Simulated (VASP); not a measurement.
Si3C3N8:

```
Si C N
1.0
     7.24160    0.00000    0.00000
    -3.62080    6.27141    0.00000
     0.00000    0.00000    2.76654
Si C N
3 3 8
Direct
  0.23108 0.82495 0.50000
  0.17505 0.40614 0.50000
  0.59386 0.76892 0.50000
  0.40614 0.23108 0.00000
  0.82495 0.59386 0.00000
  0.76892 0.17505 0.00000
  0.33333 0.66667 0.50000
  0.66667 0.33333 0.00000
  0.96919 0.66985 0.50000
  0.29934 0.96919 0.00000
  0.66985 0.70066 0.00000
  0.33015 0.29934 0.50000
  0.03081 0.33015 0.00000
  0.70066 0.03081 0.50000
```

```yaml
Program: VASP 6.6.1
Task: relaxation of cell and atoms
Functional: PBE
Potentials_or_basis: VASP PAW PBE potentials, release 64 (Si, C, N)
Cutoff: 600 eV
k_mesh: 6 × 6 × 8
Occupations: fermi-dirac, width 0.02 eV
Spin: no spin polarisation
```

At the start: pressure -6.4 GPa; volume 8.97 Å³/atom.

Where does the relaxation end?

Over 34 steps the energy falls by 297.1 meV/atom and the volume is 8.32 Å³/atom (-7.3 %); space group P-6 (No. 174, to 0.1 Å) before and after.

Step by step:
```tsv
step	energy change (eV)	largest force (eV/Å)	pressure (GPa)	volume (Å³)
1	0.0000	6.0533	-6.43	125.64
2	-0.2529	8.6022	4.98	119.21
3	-3.0968	3.1301	-9.31	122.17
4	-2.6502	4.7020	17.84	112.56
5	-3.8591	1.6029	0.30	117.71
6	-3.8370	2.1902	-0.04	117.42
7	-4.0086	0.8021	-0.35	117.57
8	-4.0520	0.6947	-0.31	117.29
9	-4.0534	0.5316	-0.33	117.33
10	-4.0917	0.3040	0.33	116.97
11	-4.0924	0.3293	0.45	116.92
12	-4.1069	0.2781	0.11	117.05
13	-4.1072	0.2755	0.05	117.07
14	-4.1206	0.2374	-0.51	117.19
15	-4.1254	0.4232	-1.11	117.31
16	-4.1335	0.3128	-0.93	117.18
17	-4.1419	0.2700	-0.54	116.91
18	-4.1421	0.3307	-0.45	116.85
19	-4.1488	0.2149	0.02	116.62
20	-4.1525	0.1297	0.61	116.33
21	-4.1526	0.1473	0.73	116.27
22	-4.1546	0.1039	0.25	116.44
23	-4.1553	0.0966	-0.18	116.60
24	-4.1554	0.1069	-0.26	116.63
25	-4.1565	0.0581	-0.24	116.62
26	-4.1568	0.1083	-0.22	116.61
27	-4.1578	0.0615	-0.09	116.54
28	-4.1582	0.0545	0.06	116.46
29	-4.1582	0.0668	0.08	116.45
30	-4.1586	0.0258	0.07	116.43
31	-4.1586	0.0290	0.07	116.42
32	-4.1587	0.0088	-0.01	116.45
33	-4.1587	0.0075	-0.02	116.45
34	-4.1587	0.0039	-0.01	116.44
```

Final structure:
```cif
data_structure
_symmetry_space_group_name_H-M 'P 1'
_symmetry_Int_Tables_number 1
_cell_length_a 7.0813
_cell_length_b 7.0813
_cell_length_c 2.6814
_cell_angle_alpha 90.000
_cell_angle_beta 90.000
_cell_angle_gamma 120.000
_cell_volume 116.44
loop_
_atom_site_label
_atom_site_type_symbol
_atom_site_fract_x
_atom_site_fract_y
_atom_site_fract_z
_atom_site_occupancy
Si1 Si 0.22606 0.83578 0.50000 1
Si2 Si 0.16422 0.39028 0.50000 1
Si3 Si 0.60972 0.77394 0.50000 1
C1 C 0.42612 0.23789 0.00000 1
C2 C 0.81177 0.57388 0.00000 1
C3 C 0.76211 0.18823 0.00000 1
N1 N 0.33333 0.66667 0.50000 1
N2 N 0.66667 0.33333 0.00000 1
N3 N 0.94878 0.63641 0.50000 1
N4 N 0.30291 0.00387 0.00000 1
N5 N 0.70096 0.69709 0.00000 1
N6 N 0.36359 0.31237 0.50000 1
N7 N 0.99613 0.29904 0.00000 1
N8 N 0.68763 0.05122 0.50000 1
```

Cost: the PBE cell relaxation behind this (14 atoms in its input) needed 44 min of wall time on one MPI rank of Intel Xeon 6975P-C (Granite Rapids). The command was `mpirun -np 1 vasp_std > vasp.out`. The host was shared with other jobs, which can slow a run.
